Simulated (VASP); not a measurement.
# As in VASP: single point with PBE+D3(BJ)

Aim: the single point of As with PBE+D3(BJ).

All numbers are computed with VASP 6.6.1; they aren't measurements. Logs are shortened: lines on timing, memory, paths and dates and some standing lists are left out, and cuts for length are marked.

## Step 1: The cell of the first run

The cell holds a slab with vacuum, 6 atoms: a = 6.185 Å, b = 6.185 Å, c = 31.062 Å, α = 90.00°, β = 90.00°, γ = 120.00°.

## Step 2: Single point, PBE+D3(BJ)

The input, INCAR:

```
PREC = Accurate
ENCUT = 400
EDIFF = 1E-6
ISMEAR = 0
SIGMA = 0.04
LREAL = False
LASPH = True
NELM = 120
ALGO = Normal
ISIF = 2
LWAVE = False
LCHARG = False
LDIPOL = True
IDIPOL = 3
DIPOL = 0.5 0.5 0.746
GGA = PE
IVDW = 12
NBANDS = 24
GGA_COMPAT = False
NELMDL = -8
```

The input, KPOINTS:

```
Automatic mesh
0
Gamma
  6 6 1
```

The input, POSCAR:

```
As
1.0
   -0.0000000286      6.1849724627      0.0000000000
   -5.3563432601     -3.0924862561      0.0000000000
    0.0000000000      0.0000000000     31.0624930561
As
6
Direct
    0.3333333333      0.1666666667      0.7205279991
    0.0000000000      0.5000000000      0.7212114959
    0.6666666667      0.8333333333      0.7259089822
    0.0136726488      0.8343268600      0.7691648557
    0.6656731400      0.1793457887      0.7691648557
    0.3206542113      0.4863273512      0.7691648557
```

Potentials or basis: VASP PAW PBE potentials, release 64 (As).

Run with:

```bash
> cat potpaw_PBE.64/As/POTCAR > POTCAR
> mpirun -np 1 vasp_std > vasp.out
```

OUTCAR:

```text
PREC = Accurate
   ENCUT = 400
   EDIFF = 1E-6
   ISMEAR = 0
   LREAL = False
   LASPH = True
   NELM = 120
   ISIF = 2
   GGA = PE
   IVDW = 12
   NELMDL = -8
 IVDW          = 12

 ion  position               nearest neighbor table
   1  0.333  0.167  0.721-   6 2.52   4 2.52   5 2.52
   2  0.000  0.500  0.721-   4 2.52   5 2.52   6 2.52
   3  0.667  0.833  0.726-   5 2.53   4 2.53   6 2.53
   4  0.014  0.834  0.769-   2 2.52   1 2.52   3 2.53
   5  0.666  0.179  0.769-   2 2.52   1 2.52   3 2.53
   6  0.321  0.486  0.769-   2 2.52   1 2.52   3 2.53

  LATTYP: Found a hexagonal cell.
 ALAT       =     6.1849724627
 C/A-ratio  =     5.0222524423

  Lattice vectors:

 A1 = (  -0.0000000286,   6.1849724627,   0.0000000000)
 A2 = (  -5.3563432601,  -3.0924862561,   0.0000000000)
 A3 = (   0.0000000000,   0.0000000000,  31.0624930561)

Analysis of symmetry for initial positions (statically):
=====================================================================
 Subroutine PRICEL returns:
 Original cell was already a primitive cell.

 Routine SETGRP: Setting up the symmetry group for a
 hexagonal supercell.

 Subroutine GETGRP returns: Found  3 space group operations
 (whereof  1 operations were pure point group operations)
 out of a pool of 24 trial point group operations.

The static configuration has the point symmetry C_1 .
 The point group associated with its full space group is C_3 .

Analysis of symmetry for dynamics (positions and initial velocities):
=====================================================================
 Subroutine PRICEL returns:
 Original cell was already a primitive cell.

 Routine SETGRP: Setting up the symmetry group for a
 hexagonal supercell.

 Subroutine GETGRP returns: Found  3 space group operations
 (whereof  1 operations were pure point group operations)
 out of a pool of 24 trial point group operations.

The dynamic configuration has the point symmetry C_1 .
 The point group associated with its full space group is C_3 .

 Subroutine INISYM returns: Found  3 space group operations
 (whereof  1 operations are pure point group operations),
 and found     1 'primitive' translations

----------------------------------------------------------------------------------------

                                     Primitive cell

  volume of cell :    1029.0642

  direct lattice vectors                    reciprocal lattice vectors
    -0.000000029  6.184972463  0.000000000    -0.093347267  0.161682207  0.000000000
    -5.356343260 -3.092486256  0.000000000    -0.186694532 -0.000000001  0.000000000
     0.000000000  0.000000000 31.062493056     0.000000000  0.000000000  0.032193166

  length of vectors
     6.184972463  6.184972463 31.062493056     0.186694532  0.186694532  0.032193166

  position of ions in fractional coordinates (direct lattice)
     0.333333333  0.166666667  0.720527999
     0.000000000  0.500000000  0.721211496
     0.666666667  0.833333333  0.725908982
     0.013672649  0.834326860  0.769164856
     0.665673140  0.179345789  0.769164856
     0.320654211  0.486327351  0.769164856

  ion indices of the primitive-cell ions
   primitive index   ion index
                 1           1
                 2           2
                 3           3
                 4           4
                 5           5
                 6           6

----------------------------------------------------------------------------------------

 KPOINTS: Automatic mesh

Automatic generation of k-mesh.
 Grid dimensions read from file:
 generate k-points for:    6    6    1

 Generating k-lattice:

  Cartesian coordinates                     Fractional coordinates (reciprocal lattice)
    -0.015557878  0.026947034  0.000000000     0.166666667 -0.000000000  0.000000000
    -0.031115755 -0.000000000  0.000000000     0.000000000  0.166666667  0.000000000
     0.000000000  0.000000000  0.032193166     0.000000000  0.000000000  1.000000000

  Length of vectors
     0.031115755  0.031115755  0.032193166

  Shift w.r.t. Gamma in fractional coordinates (k-lattice)
     0.000000000  0.000000000  0.000000000

 Subroutine IBZKPT returns following result:
 ===========================================

 Found      8 irreducible k-points:

 Following reciprocal coordinates:
            Coordinates               Weight
  0.000000  0.000000  0.000000      1.000000
  0.166667  0.000000  0.000000      6.000000
  0.333333  0.000000  0.000000      6.000000
  0.500000  0.000000  0.000000      3.000000
  0.166667  0.166667  0.000000      6.000000
  0.333333  0.166667  0.000000      6.000000
 -0.333333  0.500000  0.000000      6.000000
  0.333333  0.333333  0.000000      2.000000
   k-points           NKPTS =      8   k-points in BZ     NKDIM =      8   number of bands    NBANDS=     24
   number of dos      NEDOS =    301   number of ions     NIONS =      6
   total plane-waves  NPLWV = 336000
   dimension x,y,z NGX =    40 NGY =   40 NGZ =  210
   dimension x,y,z NGXF=    80 NGYF=   80 NGZF=  420
   ions per type =               6
   NGX,Y,Z   is equivalent  to a cutoff of  10.75, 10.75, 11.24 a.u.
   NGXF,Y,Z  is equivalent  to a cutoff of  21.50, 21.50, 22.48 a.u.
 SYSTEM =  unknown system
   PREC   = accura    normal or accurate (medium, high low for compatibility)
   ISTART =      0    job   : 0-new  1-cont  2-samecut
   ICHARG =      2    charge: 1-file 2-atom 10-const
   ISPIN  =      1    spin polarized calculation?
   LNONCOLLINEAR =      F non collinear calculations
   LSORBIT =      F    spin-orbit coupling
   LASPH  =      T    aspherical Exc in radial PAW
   ENCUT  =  400.0 eV  29.40 Ry    5.42 a.u.  10.09 10.09 50.66*2*pi/ulx,y,z
   NELM   =    120;   NELMIN=  2; NELMDL= -8     # of ELM steps
   EDIFF  = 0.1E-05   stopping-criterion for ELM
   LREAL  =      F    real-space projection
   EDIFFG = 0.1E-04   stopping-criterion for IOM
   NSW    =      0    number of steps for IOM
   IBRION =     -1    ionic relax: 0-MD 1-quasi-New 2-CG
   NFREE  =      0    steps in history (QN), initial steepest desc. (CG)
   ISIF   =      2    stress and relaxation
   ISYM   =      2    0-nonsym 1-usesym 2-fastsym
   POTIM  = 0.5000    time-step for ionic-motion
   TEBEG  =    0.0;   TEEND  =   0.0 temperature during run
   PSTRESS=    0.0 pullay stress
   NELECT =      30.0000    total number of electrons
   NUPDOWN=      -1.0000    fix difference up-down
   EMIN   =  10.00;   EMAX   =-10.00  energy-range for DOS
   EFERMI =   0.00;   METHOD = LEGACY
   ISMEAR =     0;   SIGMA  =   0.04  broadening in eV -4-tet -1-fermi 0-gaus
   EFERMI_NEDOS =   21; number of points for ismear=-14 and -15
   IALGO  =     38    algorithm
   IMIX   =      4    mixing-type and parameters
     AMIX     =   0.40;   BMIX     =  1.00
     AMIX_MAG =   1.60;   BMIX_MAG =  1.00
  volume/ion in A,a.u.               =     171.51      1157.41
  Fermi-wavevector in a.u.,A,eV,Ry     =   0.503850  0.952138  3.454038  0.253865
  Thomas-Fermi vector in A             =   1.513577
   LORBIT       =      0    0 simple, 1 ext, 2 COOP (PROOUT), +10 PAW based schemes
   GGA     = PE    functional components
   LHFCALC =     F    Hartree Fock is set to
   AEXX    =    0.0000 exact exchange contribution
   IVDW    =    12    specifies the selected vdW correction
   LEPSILON=     F    determine dielectric tensor
   LRPA    =     F    only Hartree local field effects (RPA)
 non-spin polarized calculation
 Gauss-broadening in eV      SIGMA  =   0.04
  energy-cutoff  :      400.00
  volume of cell :     1029.06
 maximum number of plane-waves:     18738
   NGX = 21   NGY = 21   NGZ =101

 dipolmoment           0.000000      0.000000      0.000018 electrons x Angstroem

 number of electron      29.9999997 magnetization

 dipolmoment           0.000000      0.000000     -0.000069 electrons x Angstroem

 Free energy of the ion-electron system (eV)
  ---------------------------------------------------
  ext. energy  EPLUGINS =         0.00000000
  ---------------------------------------------------
  free energy    TOTEN  =       -27.92355041 eV

  energy without entropy =      -27.92355041  energy(sigma->0) =      -27.92355041

 E-fermi :  -3.5762     XC(G=0):  -1.7180

 val. band max:       -3.7733754431   @ k =   0.0000   0.0000   0.0000
 cond. band min:      -2.4689718853   @ k =   0.3333   0.3333   0.0000
 fundamental gap:      1.3044035578
 Fermi energy:        -3.5762123257

 k-point     1 :       0.0000    0.0000    0.0000
  band No.  band energies     occupation
      1     -17.4742      2.00000
      2     -13.9226      2.00000
      3     -13.8751      2.00000
      4     -13.8751      2.00000
      5     -13.8343      2.00000
      6     -11.4259      2.00000
[... 16 lines left out ...]
     23       0.3481      0.00000
     24       0.4776      0.00000

 k-point     2 :       0.1667    0.0000    0.0000
  band No.  band energies     occupation
      1     -17.3493      2.00000
      2     -14.7056      2.00000
      3     -14.4757      2.00000
      4     -13.3407      2.00000
      5     -13.0905      2.00000
      6     -11.3964      2.00000
[... 16 lines left out ...]
     23       0.1973      0.00000
     24       0.6938      0.00000

 k-point     3 :       0.3333    0.0000    0.0000
  band No.  band energies     occupation
      1     -16.9799      2.00000
      2     -15.5902      2.00000
      3     -14.8557      2.00000
      4     -13.1277      2.00000
      5     -12.2508      2.00000
      6     -11.3797      2.00000
[... 16 lines left out ...]
     23       0.5500      0.00000
     24       0.7991      0.00000
[... 82 lines left out ...]
 k-point     7 :      -0.3333    0.5000    0.0000
  band No.  band energies     occupation
      1     -16.6216      2.00000
      2     -15.9256      2.00000
      3     -15.3363      2.00000
      4     -12.6620      2.00000
      5     -11.9996      2.00000
      6     -11.4935      2.00000
[... 16 lines left out ...]
     23       0.3040      0.00000
     24       0.5392      0.00000

 k-point     8 :       0.3333    0.3333    0.0000
  band No.  band energies     occupation
      1     -16.1030      2.00000
      2     -16.0977      2.00000
      3     -15.9241      2.00000
      4     -11.9697      2.00000
      5     -11.9440      2.00000
      6     -11.9028      2.00000
[... 16 lines left out ...]
     23       0.5353      0.00000
     24       0.5475      0.00000

------------------------ aborting loop because EDIFF is reached ----------------------------------------

 vacuum level on the upper side and lower side of the slab       (xc-potential included)        -0.005        -0.004

 Edisp (eV)   -1.26598

 E8    (eV) :    -0.5744

  FORCE on cell =-STRESS in cart. coord.  units (eV):
  Direction    XX          YY          ZZ          XY          YZ          ZX
  --------------------------------------------------------------------------------------
  -------------------------------------------------------------------------------------
  Total      -0.77991    -0.77991    -2.53304    -0.00000    -0.00000     0.00000
  in kB      -1.21426    -1.21426    -3.94375    -0.00000    -0.00000     0.00000
  external pressure =       -2.12 kB  Pullay stress =        0.00 kB

 VOLUME and BASIS-vectors are now :
 -----------------------------------------------------------------------------
  energy-cutoff  :      400.00
  volume of cell :     1029.06
      direct lattice vectors                 reciprocal lattice vectors
    -0.000000029  6.184972463  0.000000000    -0.093347267  0.161682207  0.000000000
    -5.356343260 -3.092486256  0.000000000    -0.186694532 -0.000000001  0.000000000
     0.000000000  0.000000000 31.062493056     0.000000000  0.000000000  0.032193166

 POSITION                                       TOTAL-FORCE (eV/Angst)
 -----------------------------------------------------------------------------------
     -0.89272      1.54624     22.38140         0.000000      0.000000      0.681420
     -2.67817     -1.54624     22.40263         0.000000      0.000000      0.585051
     -4.46362      1.54624     22.54854         0.000000     -0.000000      0.454072
     -4.46894     -2.49558     23.89218        -0.013669     -0.177916     -0.573514
     -0.96064      3.56255     23.89218         0.160915      0.077120     -0.573514
     -2.60494      0.47928     23.89218        -0.147245      0.100796     -0.573514
 -----------------------------------------------------------------------------------
    total drift:                               -0.000000     -0.000000      0.000008

  FREE ENERGIE OF THE ION-ELECTRON SYSTEM (eV)
  ---------------------------------------------------
  free  energy   TOTEN  =       -29.1895336048 eV

  energy  without entropy=      -29.1895336048  energy(sigma->0) =      -29.18953360

 vacuum level on the upper side and lower side of the slab         1.213         1.213
```

Wall time 4.4 min (1 thread of Intel Xeon 8481C, shared host); peak memory 0.71 GiB.

What came out:

```yaml
Free_energy: -29.1895 eV
Largest_force: 0.681 eV/Å
Band_gap_on_the_k_mesh: 1.30 eV
Dispersion_energy_per_atom: -0.211 eV
```

Forces in eV/Å, atoms in the order of the input:
```
As   0.000  0.000  0.681
As   0.000  0.000  0.585
As   0.000  0.000  0.454
As  -0.014 -0.178 -0.574
As   0.161  0.077 -0.574
As  -0.147  0.101 -0.574
```
